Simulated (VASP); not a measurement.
A run of VASP 6.6.1:

INCAR

```
SYSTEM = Ca
  PREC = Accurate
  ENCUT = 500
  EDIFF = 1E-6
  ISMEAR = -1
  SIGMA = 0.05
  LREAL = .FALSE.
  LASPH = .TRUE.
  NELM = 120
  ALGO = Normal
  ISIF = 2
  LWAVE = .FALSE.
  LCHARG = .TRUE.
  GGA = PS
  LELF = .TRUE.
  LVHAR = .TRUE.
  NBANDS = 11
  GGA_COMPAT = .FALSE.
```

File KPOINTS:

```
regular mesh
0
G
  7 7 7
  0 0 0
```

File POSCAR:

```
Ca
1.0
    0.0000000000      2.7300895322      2.7300895322
    2.7300895322      0.0000000000      2.7300895322
    2.7300895322      2.7300895322      0.0000000000
Ca
1
Direct
    0.0000000000      0.0000000000      0.0000000000
```

Potentials or basis: VASP PAW PBE potentials, release 64 (Ca_sv).

The run is started by

```bash
$ cat potpaw_PBE.64/Ca_sv/POTCAR > POTCAR
$ mpirun -np 1 vasp_std > vasp.out
```

Hardware: 1 thread of Intel(R) Xeon(R) Processor (Emerald Rapids), on a shared host.

Question: Estimate the wall time of this run.

Answer: Wall time 8.6 s on 1 thread of Intel(R) Xeon(R) Processor (Emerald Rapids), on a shared host, peak memory 0.15 GiB. Counts: scf iterations 10, k points 20.
